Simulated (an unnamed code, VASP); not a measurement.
## Two plane-wave programs on Bi

```
Bi
1.0
     4.62734    0.00000    0.00000
     0.26286    6.44509    0.00000
     0.00000    0.00000   23.98798
Bi
10
Direct
  0.01366 0.27453 0.31900
  0.98634 0.72547 0.31900
  0.48740 0.76308 0.40412
  0.51260 0.23692 0.40412
  0.01445 0.27625 0.50000
  0.98555 0.72375 0.50000
  0.48740 0.76308 0.59588
  0.51260 0.23692 0.59588
  0.01366 0.27453 0.68100
  0.98634 0.72547 0.68100
```

Alike in both runs: functional LDA; k mesh 8 × 6 × 1; occupations gaussian, width 0.1 eV; no spin polarisation.

The unnamed code relaxed the structure, and its values are those at the end. VASP's run is a single point on that final structure, the one shown.

|  | VASP | unnamed code |
| --- | --- | --- |
| version | VASP 6.6.1 | unnamed code |
| potentials or method | VASP PAW LDA potentials, release 64 (Bi_d) | scalar-relativistic, plane waves, PAW |
| plane-wave cutoff (eV) | 520 | 420 |
| valence electrons in the cell | 150 | 150 |

The unnamed code gave:

* gap on the k mesh at the Fermi level (eV): none
* rms of the force components (eV/Å): 0.003

**Question.** Estimate VASP's values.

**Answer.** gap on the k mesh at the Fermi level (eV): none; rms of the force components (eV/Å): 0.015.

LDA's correlation is that of Perdew and Zunger in VASP and of Perdew and Wang (1992) in the unnamed code. A gap of «none» marks a metal or a gap that the smearing closes. The unnamed code's warnings: xc potential rough in thin density.

Neither program's run includes spin-orbit coupling.

How long it took:

- unnamed code: 259 s of wall time on 4 threads of an Intel Xeon Platinum 8259CL (Skylake/Cascade Lake), started by `dft run input.yaml --threads 4 --pin off --max-ram 8192MiB --backend cpu --events-out ev --progress --plain --runs-dir out`.

Each time is that of a single run on a shared host, so it is rough. The unnamed code's time covers its whole relaxation, of 5 steps. The unnamed code was a development build.
